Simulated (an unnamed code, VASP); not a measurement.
# Cu3O2: VASP beside the unnamed code

```xyz
5
Lattice="-1.9927 1.9927 3.6707 1.9927 -1.9927 3.6707 1.9927 1.9927 -3.6707" Properties=species:S:1:pos:R:3 pbc="T T T"
Cu    1.9927    0.0000    1.8354
Cu    0.0000    1.9926    1.8354
Cu    0.0000    0.0000    0.0000
O     1.9927    0.0000    0.0000
O     0.0000    1.9927    0.0000
```

Alike in both runs: task single point; functional PBE; k mesh 14 × 14 × 14; occupations gaussian, width 0.15 eV; no spin polarisation.

|  | VASP | unnamed code |
| --- | --- | --- |
| version | VASP 6.6.1 | unnamed code |
| potentials or method | VASP PAW PBE potentials, release 64 (Cu, O) | scalar-relativistic, plane waves, PAW |
| plane-wave cutoff (eV) | 520 | 520 |
| valence electrons in the cell | 45 | 69 |

```tsv
	VASP	unnamed code	unnamed code less VASP
gap on the k mesh at the Fermi level (eV)	none	none	-
pressure (GPa)	4.8	4.0	-0.81
traceless stress, the component that is largest in VASP (GPa)	0.03	-0.71	-0.745
```

A gap of «none» marks a metal or a gap that the smearing closes. The functional is the same, so the differences come from potentials, cutoffs and numerics. VASP's potentials hold 45 valence electrons a cell and the unnamed code's 69, so a difference there can come from the potentials and not from the codes.

How long it took:

- unnamed code: 14 s of wall time on 4 threads of an Arm Neoverse V2, started by `dft run input.yaml --threads 4 --pin off --max-ram 8192MiB --backend cpu --events-out ev --progress --plain --runs-dir out`.

Each time is that of a single run on a shared host, so it is rough. A run may also have computed things that aren't shown. The unnamed code was a development build.
